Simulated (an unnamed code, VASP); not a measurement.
# LaLu3O6: VASP beside the unnamed code

INCAR

```
PREC     = Accurate       # precision mode
ENCUT    = 600            # plane-wave cutoff, eV
EDIFF    = 1E-6           # SCF threshold, eV
ISMEAR   = -1             # smearing method
SIGMA    = 0.02           # smearing width, eV
LREAL    = F              # projectors in reciprocal space
LASPH    = T              # aspherical terms in the spheres
NELM     = 200            # most SCF steps
ALGO     = Normal         # electronic algorithm
ISIF     = 2              # what is computed and relaxed
LWAVE    = F              # write WAVECAR
LCHARG   = F              # write CHGCAR
GGA      = PE             # functional
NBANDS   = 72             # bands
GGA_COMPAT= F            
LMAXMIX  = 6              # l up to which the mixer works
```

File KPOINTS:

```
regular mesh
0
Gamma
  4 8 4
```

Contents of POSCAR:

```
LaLu3O6
1.0
    5.8223077143      0.0000000000     -0.0696072402
    0.0000000000      3.6020891739      0.0000000000
   -0.0767004735      0.0000000000      6.5046532839
Lu O La
3 6 1
Direct
    0.7536661885      0.0000000000      0.3313281953
    0.2520255389      0.5000000000      0.1697009949
    0.2665436950      0.0000000000      0.6416930252
    0.3608030816      0.0000000000      0.3306503692
    0.6338552538      0.5000000000      0.1733447506
   -0.0094488673      0.0000000000      0.0464654734
    0.3124426301      0.5000000000      0.8310001926
    0.6423298102      0.0000000000      0.6529158782
    0.0115619964      0.5000000000      0.4769487748
    0.7762206728      0.5000000000      0.8459523256
```

Input for the unnamed code:

```yaml
crystal:
  lattice:
    - [5.8223077143, 0.0, -0.0696072402]
    - [0.0, 3.6020891739, 0.0]
    - [-0.0767004735, 0.0, 6.5046532839]
  atoms:
    - { symbol: Lu, position: [0.7536661885, 0.0, 0.3313281953] }
    - { symbol: Lu, position: [0.2520255389, 0.5, 0.1697009949] }
    - { symbol: O, position: [0.3608030816, 0.0, 0.3306503692] }
    - { symbol: O, position: [0.6338552538, 0.5, 0.1733447506] }
    - { symbol: O, position: [-0.0094488673, 0.0, 0.0464654734] }
    - { symbol: La, position: [0.7762206728, 0.5, 0.8459523256] }
    - { symbol: Lu, position: [0.266543695, 0.0, 0.6416930252] }
    - { symbol: O, position: [0.3124426301, 0.5, 0.8310001926] }
    - { symbol: O, position: [0.6423298102, 0.0, 0.6529158782] }
    - { symbol: O, position: [0.0115619964, 0.5, 0.4769487748] }
kpoints:
  mp_grid: { grid: [4, 8, 4] }
  band_path:
    path:
      - [0.0, 0.0, 0.0]
      - [-1.445326510129e-34, 0.5, -3.667961963331e-18]
      - [-5.699929460548e-19, 0.5, 0.5]
      - [-5.699929460548e-19, 1.44356182514e-34, 0.5]
      - [0.0, 0.0, 0.0]
      - [-0.5, -1.575506686056e-18, 0.5]
      - [-0.5, 0.5, 0.5]
      - [-1.445326510129e-34, 0.5, -3.667961963331e-18]
      - [-0.5, 0.5, -1.943642396601e-17]
      - [-0.5, -1.575506686056e-18, -1.543183690828e-17]
      - [0.0, 0.0, 0.0]
    npoints: 10
hamiltonian:
  xc: pbe
scf:
  occupations: { method: fermi_dirac, width: 0.02 }
  n_extra_bands: 6
output:
  forces: true
  stress: true
  eigenvalues: true
```

Alike in both runs: task single point; functional PBE; k mesh 4 × 8 × 4; occupations fermi-dirac, width 0.02 eV; no spin polarisation.

|  | VASP | unnamed code |
| --- | --- | --- |
| version | VASP 6.6.1 | unnamed code |
| potentials or method | VASP PAW PBE potentials, release 64 (Lu, O, La) | plane waves, PAW |
| plane-wave cutoff (eV) | 600 | 420 |
| valence electrons in the cell | 122 | 122 |

```csv
,VASP,unnamed code,unnamed code less VASP
gap on the k mesh at the Fermi level (eV),3.53,3.54,+0.014
pressure (GPa),4.1,3.5,-0.65
rms of the force components (eV/Å),0.095,0.054,-0.0406
```

With one functional, cell and mesh, what is left measures potentials, basis and numerics.

Neither program's run includes spin-orbit coupling.

Time and hardware:

- unnamed code: 49 s of wall time on 2 threads of an AMD EPYC 7R13 (Zen 3), started by `dft run input.yaml --threads 2 --pin off --max-ram 29491MiB --backend cpu --events-out ev --progress --plain --runs-dir out`.

Each run was timed once on a host shared with other jobs, which can slow it. A run may also have computed things that aren't shown. The unnamed code was a development build.
